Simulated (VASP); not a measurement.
Input of a VASP 6.6.1 run:

File INCAR:

```
SYSTEM = ReBr2
PREC     = Accurate       ! precision mode
ENCUT    = 520            ! plane-wave cutoff, eV
EDIFF    = 1E-7           ! SCF threshold, eV
ISMEAR   = 0              ! smearing method
SIGMA    = 0.1            ! smearing width, eV
LREAL    = .False.        ! projectors in reciprocal space
LASPH    = .True.         ! aspherical terms in the spheres
NELM     = 80             ! most SCF steps
ALGO     = Normal         ! electronic algorithm
ISIF     = 2              ! what is computed and relaxed
LWAVE    = .False.        ! write WAVECAR
LCHARG   = .False.        ! write CHGCAR
GGA      = PE             ! functional
NBANDS   = 18             ! bands
```

Contents of KPOINTS:

```
regular mesh
0
Gamma
  12 12 12
  0 0 0
```

POSCAR

```
ReBr2
1.0
    0.0000000000      3.1465126226      3.1465126226
    3.1465126226      0.0000000000      3.1465126226
    3.1465126226      3.1465126226      0.0000000000
Re Br
1 2
Direct
    0.0000000000      0.0000000000      0.0000000000
    0.2500000000      0.2500000000      0.2500000000
    0.7500000000      0.7500000000      0.7500000000
```

Potentials or basis: VASP PAW PBE potentials, release 64 (Re, Br).

Launch:

```bash
$ cat potpaw_PBE.64/Re/POTCAR potpaw_PBE.64/Br/POTCAR > POTCAR
$ mpirun -np 1 vasp_std > vasp.out
```

(1) Estimate the pressure.

(2) Estimate the band gap on the k mesh.

Results:

(1) 0.1 GPa.

(2) zero (an odd number of electrons rules out a gap without spin polarisation).

Caveat: spin-orbit coupling is left out, which moves the levels of the heavy elements; an odd number of electrons without spin polarisation forces a metal; a magnetic or distorted state may lie lower.

Timing: the PBE single point behind this (3 atoms in its input) took 2.6 min of wall time on one MPI rank of Intel Xeon 8259CL. The host was shared with other jobs.
